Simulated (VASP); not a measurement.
# Ga2SiS (Pmmm) in VASP: further runs, part 2 of 2

VASP 6.6.1. Earlier steps stand in the parts before.

## (4) Single point, PBE

This run uses another cell than the first one, of 22.02 Å³/atom.

INCAR

```
ALGO = Normal ; EDIFF = 1E-6
ENCUT = 500 ; GGA = PE
GGA_COMPAT = F ; ISIF = 2
ISMEAR = 0 ; LASPH = T
LCHARG = F ; LREAL = F
LWAVE = F ; NBANDS = 26
NELM = 120 ; PREC = Accurate
SIGMA = 0.15
```

KPOINTS

```
k-points
0
Gamma
  4 4 3
```

POSCAR

```
Ga2SiS
1.0
    3.4447747824      0.0000000000      0.0000000000
    0.0000000000      3.9221564441      0.0000000000
    0.0000000000      0.0000000000      6.5188604859
Ga Si S
2 1 1
Direct
    0.5000000000      0.0000000000      0.2638283176
    0.5000000000      0.0000000000      0.7361716824
    0.5000000000      0.5000000000      0.5000000000
    0.0000000000      0.0000000000      0.0000000000
```

Potentials or basis: VASP PAW PBE potentials, release 64 (Ga_d, Si, S).

The run is started by

```console
cat potpaw_PBE.64/Ga_d/POTCAR potpaw_PBE.64/Si/POTCAR potpaw_PBE.64/S/POTCAR > POTCAR
mpirun -np 1 vasp_std > vasp.out
```

OUTCAR:

```text
EDIFF = 1E-6
   ENCUT = 500
   GGA = PE
   ISIF = 2
   ISMEAR = 0
   LASPH = T
   LREAL = F
   NELM = 120
   PREC = Accurate

 ion  position               nearest neighbor table
   1  0.500  0.000  0.264-   4 2.43   4 2.43   3 2.49   3 2.49
   2  0.500  0.000  0.736-   4 2.43   4 2.43   3 2.49   3 2.49
   3  0.500  0.500  0.500-   1 2.49   2 2.49   1 2.49   2 2.49
   4  0.000  0.000  0.000-   1 2.43   2 2.43   1 2.43   2 2.43

[... 713 lines left out ...]

  FORCE on cell =-STRESS in cart. coord.  units (eV):
  Direction    XX          YY          ZZ          XY          YZ          ZX
  --------------------------------------------------------------------------------------
  -------------------------------------------------------------------------------------
  Total        0.0636169      0.0456322      0.0647709      0.0000000      0.0000000      0.0000000
  in kB        1.1572453      0.8300892      1.1782379      0.0000000      0.0000000      0.0000000
  external PRESSURE =       1.0551908 kB  Pullay stress =       0.0000000 kB

 VOLUME and BASIS-vectors are now :
 -----------------------------------------------------------------------------
  energy-cutoff  :      500.00
  volume of cell :       88.08
      direct lattice vectors                 reciprocal lattice vectors
     3.444774782  0.000000000  0.000000000     0.290294740  0.000000000  0.000000000
     0.000000000  3.922156444  0.000000000     0.000000000  0.254961783  0.000000000
     0.000000000  0.000000000  6.518860486     0.000000000  0.000000000  0.153401043

 POSITION                                       TOTAL-FORCE (eV/Angst)
 -----------------------------------------------------------------------------------
      1.72239      0.00000      1.71986         0.000000      0.000000      0.018996
      1.72239      0.00000      4.79900         0.000000      0.000000     -0.018996
      1.72239      1.96108      3.25943         0.000000      0.000000      0.000000
      0.00000      0.00000      0.00000         0.000000      0.000000      0.000000
 -----------------------------------------------------------------------------------
    total drift:                                0.000000     -0.000000     -0.000000

  FREE ENERGIE OF THE ION-ELECTRON SYSTEM (eV)
  ---------------------------------------------------
  free  energy   TOTEN  =       -15.0935396182 eV

  energy  without entropy=      -15.0849839785  energy(sigma->0) =      -15.08926180
```

OSZICAR:

```text
N       E                     dE             d eps       ncg     rms          rms(c)
DAV:   1     0.234925343891E+03    0.23493E+03   -0.16520E+04   948   0.190E+03
DAV:   2     0.133962721903E+02   -0.22153E+03   -0.21326E+03  1016   0.429E+02
DAV:   3    -0.145449746184E+02   -0.27941E+02   -0.27369E+02  1226   0.119E+02
DAV:   4    -0.154974025371E+02   -0.95243E+00   -0.94703E+00  1088   0.229E+01
DAV:   5    -0.155257450965E+02   -0.28343E-01   -0.28322E-01  1312   0.362E+00    0.697E+00
DAV:   6    -0.151273812226E+02    0.39836E+00   -0.67762E-01  1352   0.125E+01    0.454E+00
DAV:   7    -0.150921613428E+02    0.35220E-01   -0.32941E-01  1208   0.358E+00    0.133E+00
DAV:   8    -0.150927640194E+02   -0.60268E-03   -0.56041E-02  1140   0.267E+00    0.517E-01
DAV:   9    -0.150935115016E+02   -0.74748E-03   -0.49633E-03  1166   0.738E-01    0.148E-01
DAV:  10    -0.150934052246E+02    0.10628E-03   -0.65487E-04  1418   0.239E-01    0.795E-02
DAV:  11    -0.150935303360E+02   -0.12511E-03   -0.23225E-04  1046   0.948E-02    0.157E-02
DAV:  12    -0.150935367839E+02   -0.64479E-05   -0.12614E-05  1134   0.257E-02    0.767E-03
DAV:  13    -0.150935395430E+02   -0.27591E-05   -0.48799E-06   894   0.100E-02    0.308E-03
DAV:  14    -0.150935396182E+02   -0.75202E-07   -0.28480E-07   792   0.399E-03
   1 F= -.15093540E+02 E0= -.15089262E+02  d E =-.855564E-02
```

stdout:

```text
POSCAR found type information on POSCAR GaSiS
 POSCAR found :  3 types and       4 ions
 scaLAPACK will be used
 LDA part: xc-table for (Slater+PW92), standard interpolation
 POSCAR, INCAR and KPOINTS ok, starting setup
 FFT: planning ... GRIDC
 FFT: planning ... GRID_SOFT
 FFT: planning ... GRID
 WAVECAR not read
 entering main loop
```

Run time: 24 s. Hardware: 1 thread of Intel Xeon 8481C, shared host; peak memory 0.2 GiB.

Results:

```
Free energy            : -15.0935 eV
Pressure               : 0.1 GPa
Largest force          : 0.019 eV/Å
Band gap on the k mesh : zero (bands 18 and 19 overlap by 2.32 eV)
```

Forces in eV/Å, atoms in the order of the input:
```
Ga   0.000  0.000  0.019
Ga   0.000  0.000 -0.019
Si   0.000  0.000  0.000
S    0.000  0.000  0.000
```

Levels at points of the mesh, in eV from the Fermi level:
```csv
k point,band 14,band 15,band 16,band 17,band 18,band 19,band 20,band 21,band 22,band 23
"(0.00, 0.00, 0.00)",-2.63,-2.46,-1.53,-0.46,-0.41,1.51,2.41,2.52,4.46,4.86
"(0.50, 0.00, 0.00)",-5.07,-4.72,-3.10,-1.34,-0.47,2.19,2.63,3.84,4.08,4.10
"(0.00, 0.50, 0.00)",-6.90,-3.44,-2.83,-2.30,0.43,1.54,3.49,4.70,5.12,5.81
"(0.50, 0.50, 0.00)",-4.70,-4.42,-3.64,-2.82,-1.68,-1.13,-0.18,2.31,4.08,5.19
```

Caveat: the k points lie up to 0.46 Å⁻¹ apart, too coarse for converged energies and pressures of a metal.

## (5) The runs side by side

```csv
task,cell,k mesh,gap on the mesh (eV),pressure (GPa),largest force (eV/Å)
relaxation of cell and atoms,"relaxed from a = 3.696, b = 4.336, c = 4.962 Å, 4 atoms, atomic positions A",4 × 3 × 3,none,0.0,0.04
single point,"a = 4.458, b = 5.368, c = 5.428 Å, 4 atoms, atomic positions B",4 × 3 × 3,none,-0.4,0.03
single point,"a = 3.445, b = 3.922, c = 6.519 Å, 4 atoms, atomic positions C",4 × 4 × 3,none,0.1,0.02
```

Alike in all rows: level PBE; potentials or basis VASP PAW PBE potentials, release 64 (Ga_d, Si, S); no spin polarisation; cutoff (eV) 500; smearing gaussian 0.15 eV.

Caveats: all runs use coarse meshes; the volume moved by over 15 % at a fixed basis, so the end points are rough (at least some runs); the relaxation stopped at a loose force limit of 0.08 eV/Å, so its end isn't a converged minimum (at least some runs).

Total energies depend on the potentials used, so only differences within one code and one set of settings carry meaning.
